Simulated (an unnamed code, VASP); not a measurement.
## Te2Mo in VASP and in the unnamed code

```
Te Mo
1.0
     3.46655    0.00000    0.00000
    -1.73327    3.00212    0.00000
     0.00000    0.00000   17.51981
Te Mo
2 1
Direct
  0.33333 0.66667 0.89753
  0.33333 0.66667 0.10247
  0.00000 0.00000 0.00228
```

Alike in both runs: task single point; functional LDA; k mesh 12 × 12 × 2; occupations gaussian, width 0.05 eV; no spin polarisation.

|  | VASP | unnamed code |
| --- | --- | --- |
| version | VASP 6.6.1 | unnamed code |
| potentials or method | VASP PAW LDA potentials, release 64 (Te, Mo_sv) | scalar-relativistic, plane waves, PAW |
| plane-wave cutoff (eV) | 520 | 420 |
| valence electrons in the cell | 26 | 46 |

```tsv
	VASP	unnamed code	unnamed code less VASP
gap on the k mesh at the Fermi level (eV)	1.24	1.24	-0.001
least direct gap on the mesh (eV)	1.24	1.24	-0.001
rms of the force components (eV/Å)	0.382	0.376	-0.0057
```

LDA's correlation is that of Perdew and Zunger in VASP and of Perdew and Wang (1992) in the unnamed code. Atom by atom the forces differ by 0.028 eV/Å (rms over components). VASP's potentials hold 26 valence electrons a cell and the unnamed code's 46, so a difference there can come from the potentials and not from the codes.

Spin-orbit coupling is off throughout.

Cost of the runs:

|  | VASP | unnamed code |
| --- | --- | --- |
| wall time | not given | 34 s |
| run on | 1 core | 1 thread |
| processor | Intel Xeon Platinum 8488C (Sapphire Rapids) | AMD EPYC (Zen 3) |
| launch command | `mpirun -np 1 vasp_std > vasp.out` | `dft run input.yaml --threads 1 --pin off --max-ram 2560MiB --backend cpu --events-out ev --progress --plain --runs-dir out` |

Each run was timed once on a host shared with other jobs, which can slow it. A time includes anything else that the run computed. The unnamed code was a development build. These times show the scale of the cost.
